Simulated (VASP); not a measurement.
Set up this calculation in VASP 6.6.1, as the native input.

```
Task                   : single point
Functional             : PBE
Potentials or basis    : VASP PAW PBE potentials, release 64 (Ga_d, Te, O)
Cutoff                 : 600 eV
k mesh                 : 3 × 3 × 2
Occupations            : gaussian, width 0.15 eV
Spin                   : no spin polarisation
Dipole correction      : no
Further INCAR settings : ALGO = Normal; EDIFF = 1e-06; NBANDS = 30
```

The structure of Ga2Te2O lies in POSCAR:

```
Ga2Te2O
1.0
    5.3303407140      0.0000000000      0.0000000000
    0.0000000000      5.3303407140      0.0000000000
    0.0000000000      0.0000000000      5.1274880076
Ga Te O
2 2 1
Direct
    0.5000000000      0.5000000000      0.0000000000
    0.0000000000      0.0000000000      0.5000000000
    0.0000000000      0.5000000000      0.5000000000
    0.5000000000      0.0000000000      0.5000000000
    0.5000000000      0.5000000000      0.5000000000
```

The cell was generated, and may not be a known phase.

The input as run:

INCAR

```
ALGO = Normal ; EDIFF = 1E-6
ENCUT = 600 ; GGA = PE
GGA_COMPAT = F ; ISIF = 2
ISMEAR = 0 ; LASPH = T
LCHARG = F ; LREAL = F
LWAVE = F ; NBANDS = 30
NELM = 120 ; PREC = Accurate
SIGMA = 0.15
```

KPOINTS

```
k-points
0
Gamma
  3 3 2
```

Potentials or basis: VASP PAW PBE potentials, release 64 (Ga_d, Te, O).

Command:

```console
$ cat potpaw_PBE.64/Ga_d/POTCAR potpaw_PBE.64/Te/POTCAR potpaw_PBE.64/O/POTCAR > POTCAR
$ mpirun -np 1 vasp_std > vasp.out
```

Results of the run:

```
Pressure               : 0.0 GPa
Band gap on the k mesh : 0.55 eV (least direct gap 0.57 eV)
```

Caveat: the k points lie up to 0.61 Å⁻¹ apart; semilocal functionals underestimate gaps, and a narrow one can read as zero; spin-orbit coupling is left out, which moves the levels of the heavy elements.

It took 45 s on 1 thread of Intel Xeon 8481C, with other jobs on the host, peak memory 0.31 GiB.
